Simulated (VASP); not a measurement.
A run of VASP 6.6.1 is set up as follows.

File INCAR:

```
  PREC = Accurate
  ENCUT = 600
  EDIFF = 1E-7
  ISMEAR = 0
  SIGMA = 0.1
  LREAL = F
  LASPH = T
  NELM = 150
  ALGO = Normal
  ISIF = 3
  LWAVE = F
  LCHARG = F
  LMAXMIX = 4
  LDAU = T
  LDAUTYPE = 2
  LDAUL = 2 -1
  LDAUU = 4.38 0
  LDAUJ = 0 0
  LDAUPRINT = 1
  GGA = PE
  IBRION = 2
  NSW = 80
  EDIFFG = -0.01
```

Contents of KPOINTS:

```
regular mesh
0
Gamma
  10 10 10
```

Contents of POSCAR:

```
MoS3
1.0
    4.6876554080      0.0000000000      0.0000000000
    0.0000000000      4.6876554080      0.0000000000
    0.0000000000      0.0000000000      4.6876554080
Mo S
1 3
Direct
    0.0000000000      0.0000000000      0.0000000000
    0.0000000000      0.0000000000      0.5000000000
    0.0000000000      0.5000000000      0.0000000000
    0.5000000000      0.0000000000      0.0000000000
```

Potentials or basis: VASP PAW PBE potentials, release 64 (Mo_sv, S).

Run with:

```bash
$ cat potpaw_PBE.64/Mo_sv/POTCAR potpaw_PBE.64/S/POTCAR > POTCAR
$ mpirun -np 1 vasp_std > vasp.out
```

(1) Estimate the relaxed volume.

(2) Estimate the relaxed cell.

(3) What does it give for the space group after relaxing (to 0.1 Å)?

(4) What does it give for the band gap on the k mesh?

Answers

(1) 25.98 Å³/atom.

(2) a = 4.702 Å, b = 4.702 Å, c = 4.702 Å, α = 90.00°, β = 90.00°, γ = 90.00°.

(3) Pm-3m (No. 221).

(4) zero (bands 16 and 17 overlap by 1.18 eV).

Caveat: U without spin polarisation on a metal has little footing.

Timing: the PBE+U cell relaxation behind this (4 atoms in its input) took 2.7 min (wall time) on one MPI rank of Intel Xeon 6975P-C (Granite Rapids). The host was shared with other jobs, which can slow a run.
